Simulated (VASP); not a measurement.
A run of VASP 6.6.1:

Contents of INCAR:

```
PREC = Accurate
ENCUT = 600
EDIFF = 1E-6
ISMEAR = 0
SIGMA = 0.1
LREAL = False
LASPH = True
NELM = 200
ALGO = Normal
ISIF = 2
LWAVE = False
LCHARG = True
ISPIN = 2
MAGMOM = 0.08 0.08 0.08 0.01
LORBIT = 11
LMAXMIX = 4
GGA = PE
IVDW = 13
LELF = True
LVHAR = True
NBANDS = 34
GGA_COMPAT = False
```

Contents of KPOINTS:

```
regular mesh
0
Gamma
  2 2 2
```

POSCAR

```
Ni3Bi
1.0
    3.8220070000      0.0000000000      0.0000000000
    0.0000000000      3.8220070000      0.0000000000
    0.0000000000      0.0000000000      3.8220070000
Ni Bi
3 1
Direct
    0.0000000000      0.5000000000      0.5000000000
    0.5000000000      0.0000000000      0.5523285279
    0.5000000000      0.5000000000      0.0000000000
    0.0000000000      0.0000000000      0.0000000000
```

Potentials or basis: VASP PAW PBE potentials, release 64 (Ni, Bi_d).

Run with:

```console
$ cat potpaw_PBE.64/Ni/POTCAR potpaw_PBE.64/Bi_d/POTCAR > POTCAR
$ mpirun -np 1 vasp_std > vasp.out
```

Hardware: 1 thread of Intel Xeon 8481C, with other jobs on the host.

Task: Estimate the wall time of this run.

Result: It took 78 s on 1 thread of Intel Xeon 8481C, with other jobs on the host, peak memory 0.21 GiB. Counts: scf iterations 18, k points 8.
